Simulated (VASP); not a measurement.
## Ga: single point with PBEsol

Crystal: Ga.

```xyz
4
Lattice="2.2841 -3.8688 0.0000 2.2841 3.8688 0.0000 0.0000 0.0000 4.5240" Properties=species:S:1:pos:R:3 pbc="T T T"
Ga    2.2841    1.1986    1.8956
Ga    2.2841    2.6702    4.1576
Ga    2.2841   -1.1986    2.6284
Ga    2.2841   -2.6702    0.3664
```

```
Program                : VASP 6.6.1
Task                   : single point
Functional             : PBEsol
Potentials or basis    : VASP PAW PBE potentials, release 64 (Ga_d)
Cutoff                 : 520 eV
k mesh                 : 6 × 6 × 5
Occupations            : fermi-dirac, width 0.05 eV
Spin                   : no spin polarisation
Dipole correction      : no
Further INCAR settings : ALGO = Normal; EDIFF = 1e-06; NBANDS = 34
```

```yaml
Pressure: -2.4 GPa
Largest_force: 0.074 eV/Å
Band_gap_on_the_k_mesh: zero (bands 26 and 27 overlap by 0.53 eV)
```

Forces on the atoms (eV/Å):
```
Ga   0.000  0.074 -0.008
Ga   0.000 -0.074 -0.008
Ga   0.000 -0.074  0.008
Ga   0.000  0.074  0.008
```

Stress tensor (GPa, compression positive):
```
-2.32  0.00  0.00
 0.00 -2.83  0.00
 0.00  0.00 -2.05
```

Levels at points of the mesh, in eV from the Fermi level:
```
           k point  band 22  band 23  band 24  band 25  band 26  band 27  band 28  band 29  band 30  band 31
(0.00, 0.00, 0.00)    -4.11    -3.54    -1.85    -1.63    -0.73     0.88     0.95     1.06     5.01     5.42
(0.50, 0.00, 0.00)    -8.44    -3.41    -3.41    -1.16    -1.16     0.84     0.84     4.06     4.06     5.32
(0.50, 0.50, 0.00)    -7.14    -4.19    -3.16    -1.59    -1.35     1.16     1.33     3.28     3.85     4.30
```

It took 59 s on 1 thread of Intel(R) Xeon(R) 6975P-C (Granite Rapids) (shared host), peak memory 0.23 GiB.

Caveat: the PAW data sets were made with another functional, which shifts forces and pressure a little.
